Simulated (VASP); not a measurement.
# Cu (Fm-3m) in VASP: further runs, part 3 of 3

VASP 6.6.1. Earlier steps stand in the parts before.

## Step 5: Relaxation of cell and atoms, PBE+D3(BJ)

Contents of INCAR:

```
SYSTEM = Cu
ALGO     = Normal         ! electronic algorithm
EDIFF    = 1E-7           ! SCF threshold, eV
EDIFFG   = -0.005         ! ionic threshold
ENCUT    = 600            ! plane-wave cutoff, eV
GGA      = PE             ! functional
GGA_COMPAT= .FALSE.      
IBRION   = 2              ! ionic algorithm
ISIF     = 3              ! what is computed and relaxed
ISMEAR   = -1             ! smearing method
IVDW     = 12             ! dispersion correction
LASPH    = .TRUE.         ! aspherical terms in the spheres
LCHARG   = .FALSE.        ! write CHGCAR
LREAL    = .FALSE.        ! projectors in reciprocal space
LWAVE    = .FALSE.        ! write WAVECAR
NELM     = 120            ! most SCF steps
NELMIN   = 4            
NSW      = 80             ! ionic steps
PREC     = Accurate       ! precision mode
SIGMA    = 0.05           ! smearing width, eV
```

Contents of KPOINTS:

```
k-points
0
G
  13 13 13
  0 0 0
```

Contents of POSCAR:

```
Cu
1.0
    0.0000000000      1.8075000000      1.8075000000
    1.8075000000      0.0000000000      1.8075000000
    1.8075000000      1.8075000000      0.0000000000
Cu
1
Direct
    0.0000000000      0.0000000000      0.0000000000
```

Potentials or basis: VASP PAW PBE potentials, release 64 (Cu).

The run is started by

```sh
cat potpaw_PBE.64/Cu/POTCAR > POTCAR
mpirun -np 1 vasp_std > vasp.out
```

OUTCAR:

```text
SYSTEM = Cu
   EDIFF = 1E-7
   EDIFFG = -0.005
   ENCUT = 600
   GGA = PE
   IBRION = 2
   ISIF = 3
   ISMEAR = -1
   IVDW = 12
   LASPH = .TRUE.
   LREAL = .FALSE.
   NELM = 120
   NELMIN = 4
   NSW = 80
   PREC = Accurate
 IVDW          = 12

 ion  position               nearest neighbor table
   1  0.000  0.000  0.000-

  LATTYP: Found a face centered cubic cell.
 ALAT       =     3.6150000000

  Lattice vectors:

 A1 = (   0.0000000000,   1.8075000000,   1.8075000000)
 A2 = (   1.8075000000,   0.0000000000,   1.8075000000)
 A3 = (   1.8075000000,   1.8075000000,   0.0000000000)

Analysis of symmetry for initial positions (statically):
=====================================================================
 Subroutine PRICEL returns:
 Original cell was already a primitive cell.

 Routine SETGRP: Setting up the symmetry group for a
 face centered cubic supercell.

 Subroutine GETGRP returns: Found 48 space group operations
 (whereof 48 operations were pure point group operations)
 out of a pool of 48 trial point group operations.

The static configuration has the point symmetry O_h .

Analysis of symmetry for dynamics (positions and initial velocities):
=====================================================================
 Subroutine PRICEL returns:
 Original cell was already a primitive cell.

 Routine SETGRP: Setting up the symmetry group for a
 face centered cubic supercell.

 Subroutine GETGRP returns: Found 48 space group operations
 (whereof 48 operations were pure point group operations)
 out of a pool of 48 trial point group operations.

The dynamic configuration has the point symmetry O_h .

 Subroutine INISYM returns: Found 48 space group operations
 (whereof 48 operations are pure point group operations),
 and found     1 'primitive' translations

----------------------------------------------------------------------------------------

                                     Primitive cell

  volume of cell :      11.8104
[... 95 lines left out ...]
   POTIM  = 0.5000    time-step for ionic-motion
   TEBEG  =    0.0;   TEEND  =   0.0 temperature during run
   PSTRESS=    0.0 pullay stress
   NELECT =      11.0000    total number of electrons
   NUPDOWN=      -1.0000    fix difference up-down
   EMIN   =  10.00;   EMAX   =-10.00  energy-range for DOS
   EFERMI =   0.00;   METHOD = LEGACY
   ISMEAR =    -1;   SIGMA  =   0.05  broadening in eV -4-tet -1-fermi 0-gaus
   EFERMI_NEDOS =   21; number of points for ismear=-14 and -15
   IALGO  =     38    algorithm
   IMIX   =      4    mixing-type and parameters
     AMIX     =   0.40;   BMIX     =  1.00
     AMIX_MAG =   1.60;   BMIX_MAG =  1.00
  volume/ion in A,a.u.               =      11.81        79.70
  Fermi-wavevector in a.u.,A,eV,Ry     =   1.598763  3.021224 34.777078  2.556043
  Thomas-Fermi vector in A             =   2.696162
   LORBIT       =      0    0 simple, 1 ext, 2 COOP (PROOUT), +10 PAW based schemes
   GGA     = PE    functional components
   LHFCALC =     F    Hartree Fock is set to
   AEXX    =    0.0000 exact exchange contribution
   IVDW    =    12    specifies the selected vdW correction
   LEPSILON=     F    determine dielectric tensor
   LRPA    =     F    only Hartree local field effects (RPA)
 conjugate gradient relaxation of ions
 non-spin polarized calculation
  energy-cutoff  :      600.00
  volume of cell :       11.81
 maximum number of plane-waves:       411
   NGX = 11   NGY = 11   NGZ = 11

--------------------------------------- Ionic step        1  -------------------------------------------

 number of electron      11.0000001 magnetization

 Free energy of the ion-electron system (eV)
  ---------------------------------------------------
  ext. energy  EPLUGINS =         0.00000000
  ---------------------------------------------------
  free energy    TOTEN  =        -3.72852719 eV

  energy without entropy =       -3.72580221  energy(sigma->0) =       -3.72716470

------------------------ aborting loop because EDIFF is reached ----------------------------------------

 Edisp (eV)   -0.58300

 E8    (eV) :    -0.2499
[... 69 lines left out ...]
--------------------------------------- Ionic step        3  -------------------------------------------

 number of electron      11.0000013 magnetization

 Free energy of the ion-electron system (eV)
  ---------------------------------------------------
  ext. energy  EPLUGINS =         0.00000000
  ---------------------------------------------------
  free energy    TOTEN  =        -3.71261863 eV

  energy without entropy =       -3.70990449  energy(sigma->0) =       -3.71126156

 E-fermi :   8.2853     XC(G=0): -12.9630

 val. band max:        8.0976142137   @ k =   0.4615   0.2308   0.0000
 cond. band min:       8.3028003183   @ k =   0.4615   0.3077   0.0000
 fundamental gap:      0.2051861046
 Fermi energy:         8.2852636473

 k-point     1 :       0.0000    0.0000    0.0000
  band No.  band energies     occupation
      1      -1.5663      2.00000
      2       4.9386      2.00000
      3       4.9386      2.00000
      4       4.9386      2.00000
      5       5.8135      2.00000
      6       5.8135      2.00000
      7      31.0148      0.00000
      8      33.9764      0.00000
      9      33.9764      0.00000
[... 265 lines left out ...]
 k-point    24 :       0.4615    0.1538    0.0000
  band No.  band energies     occupation
      1       3.0560      2.00000
      2       4.5513      2.00000
      3       4.9448      2.00000
      4       5.2298      2.00000
      5       6.4353      2.00000
      6       7.7572      1.99995
      7      14.3913      0.00000
      8      25.3674      0.00000
      9      26.7864      0.00000

 [... further k-points ...]

------------------------ aborting loop because EDIFF is reached ----------------------------------------

 Edisp (eV)   -0.60803

 E8    (eV) :    -0.2608
[... 24 lines left out ...]
  FREE ENERGIE OF THE ION-ELECTRON SYSTEM (eV)
  ---------------------------------------------------
  free  energy   TOTEN  =        -4.3206509149 eV

  energy  without entropy=       -4.3179367784  energy(sigma->0) =       -4.31929385

 reached required accuracy - stopping structural energy minimisation
```

OSZICAR:

```text
N       E                     dE             d eps       ncg     rms          rms(c)
DAV:   1     0.393248600575E+02    0.39325E+02   -0.62816E+03  1552   0.234E+03
[... 25 lines left out ...]
DAV:   1    -0.384320561101E+01   -0.14932E+00   -0.26364E+00  1585   0.440E+01    0.293E+00
DAV:   2    -0.374918896448E+01    0.94017E-01   -0.17799E+00  1583   0.311E+01    0.104E+00
DAV:   3    -0.371635586792E+01    0.32833E-01   -0.26373E-01  1570   0.124E+01    0.438E-01
DAV:   4    -0.371263716644E+01    0.37187E-02   -0.70511E-03  2200   0.128E+00    0.455E-02
DAV:   5    -0.371261849212E+01    0.18674E-04   -0.18337E-04  1638   0.316E-01    0.137E-02
DAV:   6    -0.371261853465E+01   -0.42528E-07   -0.60316E-06  2075   0.466E-02    0.572E-04
DAV:   7    -0.371261862874E+01   -0.94089E-07   -0.57391E-08   988   0.510E-03
   3 F= -.43206509E+01 E0= -.43192938E+01  d E =-.912670E-02
```

CONTCAR:

```text
Cu
   1.00000000000000
     0.0000000000000000    1.7832910321282236    1.7832910321282236
     1.7832910321282236    0.0000000000000000    1.7832910321282236
     1.7832910321282236    1.7832910321282236    0.0000000000000000
  Cu
     1
Direct
     0.0000000000000000    0.0000000000000000    0.0000000000000000

  0.00000000E+00  0.00000000E+00  0.00000000E+00
```

Run time: 17 s. Hardware: 1 thread of Intel Xeon 8259CL, shared host; peak memory 0.14 GiB.

Results:

- Free energy: -4.3207 eV
- Relaxed volume: 11.34 Å³/atom
- Relaxed cell: a = 2.522 Å, b = 2.522 Å, c = 2.522 Å, α = 60.00°, β = 60.00°, γ = 60.00°
- Space group after relaxing (to 0.1 Å): Fm-3m (No. 225)
- Energy gained by relaxing: 9.1 meV/atom
- Ionic steps: 3
- Pressure after relaxing: 0.0 GPa
- Band gap on the k mesh: zero (an odd number of electrons rules out a gap without spin polarisation)
- Dispersion energy per atom: -0.608 eV

Step by step:
| step | energy change (eV) | largest force (eV/Å) | pressure (GPa) | volume (Å³) |
| --- | --- | --- | --- | --- |
| 1 | 0.0000 | 0.0000 | -5.97 | 11.81 |
| 2 | -0.0057 | 0.0000 | 4.21 | 11.07 |
| 3 | -0.0091 | 0.0000 | 0.01 | 11.34 |

Final structure:
```cif
data_structure
_symmetry_space_group_name_H-M 'P 1'
_symmetry_Int_Tables_number 1
_cell_length_a 2.5220
_cell_length_b 2.5220
_cell_length_c 2.5220
_cell_angle_alpha 60.000
_cell_angle_beta 60.000
_cell_angle_gamma 60.000
_cell_volume 11.34
loop_
_atom_site_label
_atom_site_type_symbol
_atom_site_fract_x
_atom_site_fract_y
_atom_site_fract_z
_atom_site_occupancy
Cu1 Cu 0.00000 0.00000 0.00000 1
```

## Step 6: Summary

| task | level | cell | smearing | gap on the mesh (eV) | pressure (GPa) |
| --- | --- | --- | --- | --- | --- |
| single point | PBE | a = 2.556 Å, angles 60.0°, 1 atom | gaussian 0.028 eV | none | 2.3 |
| single point | revPBE | a = 2.588 Å, angles 60.0°, 1 atom | fermi-dirac 0.05 eV | none | 0.7 |
| single point | RPBE | a = 2.596 Å, angles 60.0°, 1 atom | fermi-dirac 0.05 eV | none | 0.7 |
| relaxation of cell and atoms | PBE+D3(BJ) | relaxed from a = 2.556 Å, angles 60.0°, 1 atom | fermi-dirac 0.05 eV | none | 0.0 |

Alike in all rows: potentials or basis VASP PAW PBE potentials, release 64 (Cu); no spin polarisation; k mesh 13 × 13 × 13; cutoff (eV) 600.

Caveats: the PAW data sets were made with another functional, which shifts forces and pressure a little (at least some runs).

Total energies depend on the potentials used, so only differences within one code and one set of settings carry meaning.

The gap in the log of VASP goes by the Fermi energy; the results here count the filled bands.